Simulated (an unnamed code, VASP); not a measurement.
## C in VASP and in the unnamed code

Contents of INCAR:

```
ALGO = Normal ; EDIFF = 1E-6
ENCUT = 910 ; GGA_COMPAT = False
ISIF = 2 ; ISMEAR = 0
LASPH = True ; LCHARG = False
LREAL = False ; LWAVE = False
NBANDS = 11 ; NELM = 120
PREC = Accurate ; SIGMA = 0.05
```

File KPOINTS:

```
k-points
0
Gamma
  12 12 12
```

POSCAR

```
C
1.0
    0.0000000000      1.7097638303      1.8379961176
    1.7097638303      0.0000000000      1.8379961176
    1.7097638303      1.7097638303      0.0000000000
C
2
Direct
    0.5000000000      0.5000000000      0.5000000000
    0.7500000000      0.7500000000      0.7500000000
```

Input for the unnamed code:

```yaml
crystal:
  lattice:
    - [0.0, 1.7097638303, 1.8379961176]
    - [1.7097638303, 0.0, 1.8379961176]
    - [1.7097638303, 1.7097638303, 0.0]
  atoms:
    - { symbol: C, position: [0.5, 0.5, 0.5] }
    - { symbol: C, position: [0.75, 0.75, 0.75] }
basis:
  ecutwfc: 520.0
kpoints:
  mp_grid: { grid: [12, 12, 12] }
hamiltonian:
  xc: lda
  pseudopotentials: { kind: paw, paw: { folder: soft_1 } }
scf:
  occupations: { method: gaussian, width: 0.05 }
output:
  forces: true
  stress: true
  eigenvalues: true
```

Alike in both runs: task single point; functional LDA; k mesh 12 × 12 × 12; occupations gaussian, width 0.05 eV; no spin polarisation.

|  | VASP | unnamed code |
| --- | --- | --- |
| version | VASP 6.6.1 | unnamed code |
| potentials or method | VASP PAW LDA potentials, release 64 (C_h), cutoff 910 eV | scalar-relativistic, plane waves, PAW |
| valence electrons in the cell | 8 | 8 |

```tsv
	VASP	unnamed code	unnamed code less VASP
gap on the k mesh at the Fermi level (eV)	3.33	3.33	+0.006
least direct gap on the mesh (eV)	5.04	5.04	-0.003
```

LDA's correlation is that of Perdew and Zunger in VASP and of Perdew and Wang (1992) in the unnamed code.

Noted on VASP's run: the cutoff is short for stress, so the pressure is rough.

How long it took:

|  | VASP | unnamed code |
| --- | --- | --- |
| wall time | not given | 1.1 s |
| run on | 1 core | 1 thread |
| processor | Intel Xeon Platinum 8259CL (Skylake/Cascade Lake) | Arm Neoverse V2 |
| launch command | `mpirun -np 1 vasp_std > vasp.out` | `dft run input.yaml --threads 1 --pin off --max-ram 2048MiB --backend cpu --events-out ev --progress --plain --runs-dir out` |

Each time is that of a single run on a host shared with other jobs, which can slow it. A time includes anything else that the run computed. The unnamed code was a development build. These times show the scale of the cost.
